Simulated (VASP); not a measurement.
Here is a VASP 6.6.1 calculation.

Contents of INCAR:

```
SYSTEM = ZrN
PREC     = Accurate       ! precision mode
ENCUT    = 600            ! plane-wave cutoff, eV
EDIFF    = 1E-6           ! SCF threshold, eV
ISMEAR   = 0              ! smearing method
SIGMA    = 0.1            ! smearing width, eV
LREAL    = .False.        ! projectors in reciprocal space
LASPH    = .True.         ! aspherical terms in the spheres
NELM     = 120            ! most SCF steps
ALGO     = Normal         ! electronic algorithm
ISIF     = 2              ! what is computed and relaxed
LWAVE    = .False.        ! write WAVECAR
LCHARG   = .False.        ! write CHGCAR
GGA      = PE             ! functional
NBANDS   = 16             ! bands
GGA_COMPAT= .False.
```

File KPOINTS:

```
regular mesh
0
Gamma
  16 16 16
  0 0 0
```

The input POSCAR:

```
ZrN
1.0
    0.0000000000      2.2975649460      2.2975649460
    2.2975649460      0.0000000000      2.2975649460
    2.2975649460      2.2975649460      0.0000000000
Zr N
1 1
Direct
    0.0000000000      0.0000000000      0.0000000000
    0.5000000000      0.5000000000      0.5000000000
```

Potentials or basis: VASP PAW PBE potentials, release 64 (Zr_sv, N).

Launch:

```bash
$ cat potpaw_PBE.64/Zr_sv/POTCAR potpaw_PBE.64/N/POTCAR > POTCAR
$ mpirun -np 1 vasp_std > vasp.out
```

(1) Predict the band gap on the k mesh.

(2) Estimate the pressure.

## Answers

(1) zero (an odd number of electrons rules out a gap without spin polarisation).

(2) 0.1 GPa.

Caveat: an odd number of electrons without spin polarisation forces a metal; a magnetic or distorted state may lie lower.

Time and hardware: the PBE single point behind this (2 atoms in its input) took 2.5 min on one MPI rank of AMD EPYC 7571. The host was shared with other jobs, which can slow a run.
